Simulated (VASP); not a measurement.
**Cr: single point with r2SCAN**

Cr:

```
Cr
1.0
    -1.41496    1.41496    1.41496
     1.41496   -1.41496    1.41496
     1.41496    1.41496   -1.41496
Cr
1
Direct
  0.00000 0.00000 0.00000
```

- Program: VASP 6.6.1
- Task: single point
- Functional: r2SCAN
- Potentials or basis: VASP PAW PBE potentials, release 64 (Cr_pv)
- Cutoff: 550 eV
- k mesh: 15 × 15 × 15
- Occupations: methfessel-paxton, width 0.6 eV
- Spin: no spin polarisation
- Dipole correction: no
- Further INCAR settings: ALGO = Normal; EDIFF = 1e-06; NBANDS = 12

| Property | Result |
| --- | --- |
| Pressure | 0.2 GPa |
| Band gap on the k mesh | zero (band 6 reaches 13.61 eV, above the bottom of band 7 at 10.20 eV) |

Levels at points of the mesh, in eV from the Fermi level:
```csv
k point,band 3,band 4,band 5,band 6,band 7,band 8,band 9,band 10
"(0.00, 0.00, 0.00)",-44.31,-8.49,-0.99,-0.99,-0.99,1.44,1.44,3.21
```

Wall time 29 s on 1 thread of Intel(R) Xeon(R) 6975P-C (Granite Rapids), with other jobs on the host, peak memory 0.13 GiB.

Caveat: the PAW data sets were made with another functional, which shifts forces and pressure a little; the run has no spin polarisation. Spin polarisation is off, so any magnetic state and its effect on volume and gap are missing.
